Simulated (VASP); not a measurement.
# SiB4: single point with PBE

SiB4:

```
Si B
1.0
    -2.48563    2.48563    2.48563
     2.48563   -2.48563    2.48563
     2.48563    2.48563   -2.48563
Si B
1 4
Cartesian
  0.0000 0.0000 0.0000
  1.8551 1.8551 -1.8551
  -1.8551 1.8551 1.8551
  1.8551 -1.8551 1.8551
  0.6306 0.6306 0.6306
```

The cell was generated, and may not be a known phase.

```yaml
Program: VASP 6.6.1
Task: single point
Functional: PBE
Potentials_or_basis: VASP PAW PBE potentials, release 64 (Si, B)
Cutoff: 500 eV
k_mesh: 6 × 6 × 6
Occupations: gaussian, width 0.1 eV
Spin: no spin polarisation
Dipole_correction: no
Further_INCAR_settings: ALGO = Normal; EDIFF = 1e-06; NBANDS = 16
```

| Property | Result |
| --- | --- |
| Pressure | 288.5 GPa |
| Largest force | 77.570 eV/Å |
| Band gap on the k mesh | zero (bands 8 and 9 overlap by 0.78 eV) |

Forces on the atoms (eV/Å):
```
Si    0.000   0.000   0.000
B   -44.785 -44.785  44.785
B    44.785 -44.785 -44.785
B   -44.785  44.785 -44.785
B    44.785  44.785  44.785
```

Levels at points of the mesh, in eV from the Fermi level:
```
           k point  band 4  band 5  band 6  band 7  band 8  band 9  band 10  band 11  band 12  band 13
(0.00, 0.00, 0.00)   -7.51   -3.19   -2.85   -2.85    0.19    0.19     0.19     4.27     4.27     4.27
(0.50, 0.00, 0.00)   -7.52   -3.53   -3.03   -1.34   -0.62    0.24     1.66     4.03     4.62     4.80
(0.50, 0.50, 0.50)   -8.11   -4.22   -4.22    0.43    0.43    0.43     2.30     3.76     3.76     3.76
```

Run time: 8.3 s on 1 thread of Intel Xeon 8481C, on a shared host, peak memory 0.17 GiB.

Caveat: atoms lie so close that the PAW spheres overlap strongly, which falsifies energies and pressures; the cell stands under pressure; forces of over 1 eV/Å act on the atoms, so gaps and moduli don't describe the material at rest.
